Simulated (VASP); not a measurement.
# TaN (P-62m) in VASP: notebook

Runs on TaN. Level: PBEsol. Tasks: single point.

Program: VASP 6.6.1. These are calculated values, not measurements. Logs are shortened: lines on timing, memory, paths and dates and some standing lists are left out, and cuts for length are marked.

## 1. The cell of the first run

Symmetry: P-62m, No. 189, hexagonal system. The conventional cell has a = 5.196 Å, b = 5.196 Å, c = 2.911 Å, α = 90.00°, β = 90.00°, γ = 120.00°. Ta (site symmetry -6) has 6 N at 2.16 Å and 5 Ta at 2.91 to 3.00 Å within 3.0 Å. Within 2.7 Å of Ta (site symmetry -62m) lie 3 N at 2.04 Å. Within 3.0 Å of N (site symmetry m2m) lie 5 Ta at 2.04 to 2.16 Å and 6 N at 2.77 to 2.91 Å.

## 2. Single point, PBEsol

File INCAR:

```
SYSTEM = TaN
ALGO = Normal ; EDIFF = 1E-6
ENCUT = 600 ; GGA = PS
GGA_COMPAT = .False. ; ISIF = 2
ISMEAR = -1 ; LASPH = .True.
LCHARG = .False. ; LREAL = .False.
LWAVE = .False. ; NBANDS = 33
NELM = 120 ; PREC = Accurate
SIGMA = 0.15
```

File KPOINTS:

```
k-points
0
Gamma
  4 4 5
  0 0 0
```

File POSCAR:

```
TaN
1.0
    5.1960000000      0.0000000000      0.0000000000
   -2.5980000000      4.4998680000      0.0000000000
    0.0000000000      0.0000000000      2.9110000000
Ta N
3 3
Direct
    0.3333333333      0.6666666667      0.5000000000
    0.6666666667      0.3333333333      0.5000000000
    0.0000000000      0.0000000000      0.0000000000
    0.3928500000      0.0000000000      0.0000000000
    0.6071500000      0.6071500000      0.0000000000
    0.0000000000      0.3928500000      0.0000000000
```

Potentials or basis: VASP PAW PBE potentials, release 64 (Ta_pv, N).

Run with:

```sh
$ cat potpaw_PBE.64/Ta_pv/POTCAR potpaw_PBE.64/N/POTCAR > POTCAR
$ mpirun -np 1 vasp_std > vasp.out
```

OUTCAR:

```text
SYSTEM = TaN
   EDIFF = 1E-6
   ENCUT = 600
   GGA = PS
   ISIF = 2
   ISMEAR = -1
   LASPH = .True.
   LREAL = .False.
   NELM = 120
   PREC = Accurate

 ion  position               nearest neighbor table
   1  0.333  0.667  0.500-   5 2.16   5 2.16   6 2.16   6 2.16   4 2.16   4 2.16   2 3.00   2 3.00
                             2 3.00   3 3.33   3 3.33   3 3.33   3 3.33   3 3.33   3 3.33
   2  0.667  0.333  0.500-   6 2.16   6 2.16   4 2.16   4 2.16   5 2.16   5 2.16   1 3.00   1 3.00
                             1 3.00   3 3.33   3 3.33   3 3.33   3 3.33   3 3.33   3 3.33
   3  0.000  0.000  0.000-   4 2.04   5 2.04   6 2.04   2 3.33   1 3.33   1 3.33   2 3.33   2 3.33
                             2 3.33   1 3.33   1 3.33   2 3.33   2 3.33   1 3.33   1 3.33
   4  0.393  0.000  0.000-   3 2.04   1 2.16   1 2.16   2 2.16   2 2.16
   5  0.607  0.607  0.000-   3 2.04   1 2.16   1 2.16   2 2.16   2 2.16
   6  0.000  0.393  0.000-   3 2.04   2 2.16   2 2.16   1 2.16   1 2.16

  LATTYP: Found a hexagonal cell.
 ALAT       =     5.1960000000
 C/A-ratio  =     0.5602386451

  Lattice vectors:

 A1 = (   5.1960000000,   0.0000000000,   0.0000000000)
 A2 = (  -2.5980000000,   4.4998680000,   0.0000000000)
 A3 = (   0.0000000000,   0.0000000000,   2.9110000000)

Analysis of symmetry for initial positions (statically):
=====================================================================
 Subroutine PRICEL returns:
 Original cell was already a primitive cell.

 Routine SETGRP: Setting up the symmetry group for a
 hexagonal supercell.

 Subroutine GETGRP returns: Found 12 space group operations
 (whereof 12 operations were pure point group operations)
 out of a pool of 24 trial point group operations.

The static configuration has the point symmetry D_3h.

Analysis of symmetry for dynamics (positions and initial velocities):
=====================================================================
 Subroutine PRICEL returns:
 Original cell was already a primitive cell.

 Routine SETGRP: Setting up the symmetry group for a
 hexagonal supercell.

 Subroutine GETGRP returns: Found 12 space group operations
 (whereof 12 operations were pure point group operations)
 out of a pool of 24 trial point group operations.

The dynamic configuration has the point symmetry D_3h.

 Subroutine INISYM returns: Found 12 space group operations
 (whereof 12 operations are pure point group operations),
 and found     1 'primitive' translations

----------------------------------------------------------------------------------------

[... 91 lines left out ...]
   IBRION =     -1    ionic relax: 0-MD 1-quasi-New 2-CG
   NFREE  =      0    steps in history (QN), initial steepest desc. (CG)
   ISIF   =      2    stress and relaxation
   ISYM   =      2    0-nonsym 1-usesym 2-fastsym
   POTIM  = 0.5000    time-step for ionic-motion
   TEBEG  =    0.0;   TEEND  =   0.0 temperature during run
   PSTRESS=    0.0 pullay stress
   NELECT =      48.0000    total number of electrons
   NUPDOWN=      -1.0000    fix difference up-down
   EMIN   =  10.00;   EMAX   =-10.00  energy-range for DOS
   EFERMI =   0.00;   METHOD = LEGACY
   ISMEAR =    -1;   SIGMA  =   0.15  broadening in eV -4-tet -1-fermi 0-gaus
   EFERMI_NEDOS =   21; number of points for ismear=-14 and -15
   IALGO  =     38    algorithm
   IMIX   =      4    mixing-type and parameters
     AMIX     =   0.40;   BMIX     =  1.00
     AMIX_MAG =   1.60;   BMIX_MAG =  1.00
  volume/ion in A,a.u.               =      11.34        76.55
  Fermi-wavevector in a.u.,A,eV,Ry     =   1.457197  2.753703 28.890916  2.123422
  Thomas-Fermi vector in A             =   2.574026
   LORBIT       =      0    0 simple, 1 ext, 2 COOP (PROOUT), +10 PAW based schemes
   GGA     = PS    functional components
   LHFCALC =     F    Hartree Fock is set to
   AEXX    =    0.0000 exact exchange contribution
   IVDW    =     0    specifies the selected vdW correction
   LEPSILON=     F    determine dielectric tensor
   LRPA    =     F    only Hartree local field effects (RPA)
 non-spin polarized calculation
  energy-cutoff  :      600.00
  volume of cell :       68.06
 maximum number of plane-waves:      2304
 NGX is ok and might be reduce to    42

 number of electron      48.0000003 magnetization

 Free energy of the ion-electron system (eV)
  ---------------------------------------------------
  ext. energy  EPLUGINS =         0.00000000
  ---------------------------------------------------
  free energy    TOTEN  =       -71.48360252 eV

  energy without entropy =      -71.40499723  energy(sigma->0) =      -71.44429988

 E-fermi :   8.2140     XC(G=0): -13.1600

 val. band max:        7.8452909480   @ k =   0.0000   0.0000   0.2000
 cond. band min:       8.2321724436   @ k =   0.2500   0.0000   0.2000
 fundamental gap:      0.3868814955
 Fermi energy:         8.2139858171

 k-point     1 :       0.0000    0.0000    0.0000
  band No.  band energies     occupation
      1     -28.0014      2.00000
      2     -28.0014      2.00000
      3     -27.6440      2.00000
      4     -27.6440      2.00000
      5     -27.4586      2.00000
      6     -27.3503      2.00000
[... 421 lines left out ...]
     32      12.0994      0.00000
     33      13.2553      0.00000

------------------------ aborting loop because EDIFF is reached ----------------------------------------

  FORCE on cell =-STRESS in cart. coord.  units (eV):
  Direction    XX          YY          ZZ          XY          YZ          ZX
  --------------------------------------------------------------------------------------
  -------------------------------------------------------------------------------------
  Total       -0.7977879     -0.7977879     -2.0213749      0.0000000     -0.0000000      0.0000000
  in kB      -18.7796248    -18.7796248    -47.5823994      0.0000000     -0.0000000      0.0000000
  external PRESSURE =     -28.3805497 kB  Pullay stress =       0.0000000 kB

 VOLUME and BASIS-vectors are now :
 -----------------------------------------------------------------------------
  energy-cutoff  :      600.00
  volume of cell :       68.06
      direct lattice vectors                 reciprocal lattice vectors
     5.196000000  0.000000000  0.000000000     0.192455735  0.111114370  0.000000000
    -2.598000000  4.499868000  0.000000000     0.000000000  0.222228741  0.000000000
     0.000000000  0.000000000  2.911000000     0.000000000  0.000000000  0.343524562

 POSITION                                       TOTAL-FORCE (eV/Angst)
 -----------------------------------------------------------------------------------
     -0.00000      2.99991      1.45550        -0.000000      0.000000     -0.000000
      2.59800      1.49996      1.45550        -0.000000      0.000000     -0.000000
      0.00000      0.00000      0.00000        -0.000000      0.000000     -0.000000
      2.04125      0.00000      0.00000        -0.022450      0.000000      0.000000
      1.57738      2.73209      0.00000         0.011225      0.019442      0.000000
     -1.02062      1.76777      0.00000         0.011225     -0.019442     -0.000000
 -----------------------------------------------------------------------------------
    total drift:                               -0.000000     -0.000001     -0.000000

  FREE ENERGIE OF THE ION-ELECTRON SYSTEM (eV)
  ---------------------------------------------------
  free  energy   TOTEN  =       -71.4836025219 eV

  energy  without entropy=      -71.4049972316  energy(sigma->0) =      -71.44429988
```

OSZICAR:

```text
N       E                     dE             d eps       ncg     rms          rms(c)
DAV:   1     0.478754225970E+03    0.47875E+03   -0.28260E+04   792   0.171E+03
DAV:   2    -0.459124323427E+02   -0.52467E+03   -0.49951E+03   889   0.489E+02
DAV:   3    -0.799132397721E+02   -0.34001E+02   -0.32984E+02   947   0.119E+02
DAV:   4    -0.806312259826E+02   -0.71799E+00   -0.71344E+00  1000   0.169E+01
DAV:   5    -0.806463913145E+02   -0.15165E-01   -0.15141E-01   975   0.196E+00    0.437E+01
DAV:   6    -0.718023457372E+02    0.88440E+01   -0.44264E+01  1045   0.367E+01    0.184E+01
DAV:   7    -0.715736408245E+02    0.22870E+00   -0.21569E+00   982   0.814E+00    0.107E+01
DAV:   8    -0.715004320407E+02    0.73209E-01   -0.39360E-01   976   0.375E+00    0.106E+00
DAV:   9    -0.714842998570E+02    0.16132E-01   -0.45638E-02   992   0.132E+00    0.355E-01
DAV:  10    -0.714838463276E+02    0.45353E-03   -0.10562E-02  1040   0.549E-01    0.186E-01
DAV:  11    -0.714836366548E+02    0.20967E-03   -0.21706E-03  1079   0.284E-01    0.420E-02
DAV:  12    -0.714836025773E+02    0.34077E-04   -0.19352E-04  1024   0.816E-02    0.138E-02
DAV:  13    -0.714836025219E+02    0.55394E-07   -0.84133E-06   823   0.179E-02
   1 F= -.71483603E+02 E0= -.71444300E+02  d E =-.786053E-01
```

stdout:

```text
POSCAR found type information on POSCAR TaN
 POSCAR found :  2 types and       6 ions
 scaLAPACK will be used
 -----------------------------------------------------------------------------
|                                                                             |
|                                                                             |
|     You enforced a specific xc type in the INCAR file but a different       |
|     I HOPE YOU KNOW WHAT YOU ARE DOING!                                     |
|                                                                             |
 -----------------------------------------------------------------------------

 LDA part: xc-table for (Slater+PW92), standard interpolation
 POSCAR, INCAR and KPOINTS ok, starting setup
 FFT: planning ... GRIDC
 FFT: planning ... GRID_SOFT
 FFT: planning ... GRID
 WAVECAR not read
 entering main loop
```

Wall time 30 s (1 thread of Intel Xeon 8481C, shared host); peak memory 0.2 GiB.

What came out:

* Free energy: -71.4836 eV
* Pressure: -2.8 GPa
* Largest force: 0.022 eV/Å
* Band gap on the k mesh: zero (bands 24 and 25 overlap by 2.18 eV)

Forces in eV/Å, atoms in the order of the input:
```
Ta   0.000  0.000  0.000
Ta   0.000  0.000  0.000
Ta   0.000  0.000  0.000
N   -0.022  0.000  0.000
N    0.011  0.019  0.000
N    0.011 -0.019  0.000
```

Stress tensor (GPa, compression positive):
```
-1.88  0.00  0.00
 0.00 -1.88  0.00
 0.00  0.00 -4.76
```

Caveat: the k points lie up to 0.43 Å⁻¹ apart, too coarse for converged energies and pressures of a metal; the PAW data sets were made with another functional, which shifts forces and pressure a little; spin-orbit coupling is left out, which moves the levels of the heavy elements.

## 3. Single point, PBEsol

File INCAR:

```
  PREC = Accurate
  ENCUT = 600
  EDIFF = 1E-6
  ISMEAR = -1
  SIGMA = 0.15
  LREAL = False
  LASPH = True
  NELM = 120
  ALGO = Normal
  ISIF = 2
  LWAVE = False
  LCHARG = False
  GGA = PS
  NBANDS = 33
  GGA_COMPAT = False
```

File KPOINTS:

```
regular mesh
0
Gamma
  2 2 3
```

POSCAR is that of step 2.

Potentials or basis: VASP PAW PBE potentials, release 64 (Ta_pv, N).

Run with:

```sh
$ cat potpaw_PBE.64/Ta_pv/POTCAR potpaw_PBE.64/N/POTCAR > POTCAR
$ mpirun -np 1 vasp_std > vasp.out
```

It took 17 s on 1 thread of Intel Xeon 8481C, shared host; peak memory 0.19 GiB.

Results (log left out):

| Property | Result |
| --- | --- |
| Free energy | -71.1383 eV |
| Pressure | -2.2 GPa |
| Largest force | 0.337 eV/Å |
| Band gap on the k mesh | zero (bands 24 and 25 overlap by 1.09 eV) |

Forces on the atoms (eV/Å):
```
Ta   0.000  0.000  0.000
Ta   0.000  0.000  0.000
Ta   0.000  0.000  0.000
N    0.337  0.000  0.000
N   -0.169 -0.292  0.000
N   -0.169  0.292  0.000
```

Stress tensor (GPa, compression positive):
```
-0.25  0.00  0.00
 0.00 -0.25  0.00
 0.00  0.00 -5.98
```

Levels at points of the mesh, in eV from the Fermi level:
```csv
k point,band 20,band 21,band 22,band 23,band 24,band 25,band 26,band 27,band 28,band 29
"(0.00, 0.00, 0.00)",-5.05,-4.32,-3.33,-2.01,-0.94,-0.94,0.50,0.50,1.76,1.89
"(0.50, 0.00, 0.00)",-4.63,-3.97,-3.91,-2.89,-2.70,1.17,1.71,1.88,2.34,2.35
```

Caveat: the k points lie up to 0.72 Å⁻¹ apart, too coarse for converged energies and pressures of a metal; the PAW data sets were made with another functional, which shifts forces and pressure a little; spin-orbit coupling is left out, which moves the levels of the heavy elements.

The gap in the log of VASP goes by the Fermi energy; the results here count the filled bands.